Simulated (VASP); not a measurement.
Wanted: the native input for a VASP 6.6.1 run.

| Quantity | Value |
| --- | --- |
| Task | single point |
| Functional | PBE |
| Potentials or basis | VASP PAW PBE potentials, release 64 (Ge_d) |
| Cutoff | 520 eV |
| k mesh | 13 × 13 × 13 |
| Occupations | fermi-dirac, width 0.05 eV |
| Spin | no spin polarisation |
| Dipole correction | no |
| Further INCAR settings | ALGO = Normal; EDIFF = 1e-06; NBANDS = 13 |

The structure of Ge lies in POSCAR:

```
Ge
1.0
    2.6938715445      0.0000000000      0.0000000000
    0.0000000000      2.6938715445      0.0000000000
    0.0000000000      0.0000000000      2.6938715445
Ge
1
Direct
    0.0000000000      0.0000000000      0.0000000000
```

This cell differs from its parent crystal: volume scaled by 0.98.

These files were run (other wordings do the same):

INCAR

```
SYSTEM = Ge
PREC = Accurate
ENCUT = 520
EDIFF = 1E-6
ISMEAR = -1
SIGMA = 0.05
LREAL = .False.
LASPH = .True.
NELM = 100
ALGO = Normal
ISIF = 2
LWAVE = .False.
LCHARG = .False.
GGA = PE
NBANDS = 13
```

KPOINTS

```
regular mesh
0
Gamma
  13 13 13
  0 0 0
```

Potentials or basis: VASP PAW PBE potentials, release 64 (Ge_d).

Command:

```console
$ cat potpaw_PBE.64/Ge_d/POTCAR > POTCAR
$ mpirun -np 1 vasp_std > vasp.out
```

It gave:

```
Pressure               : 1.3 GPa
Band gap on the k mesh : zero (band 7 reaches 12.80 eV, above the bottom of band 8 at 3.82 eV)
```

Wall time 23 s on 1 thread of Intel Xeon 6975P-C, with other jobs on the host, peak memory 0.13 GiB.
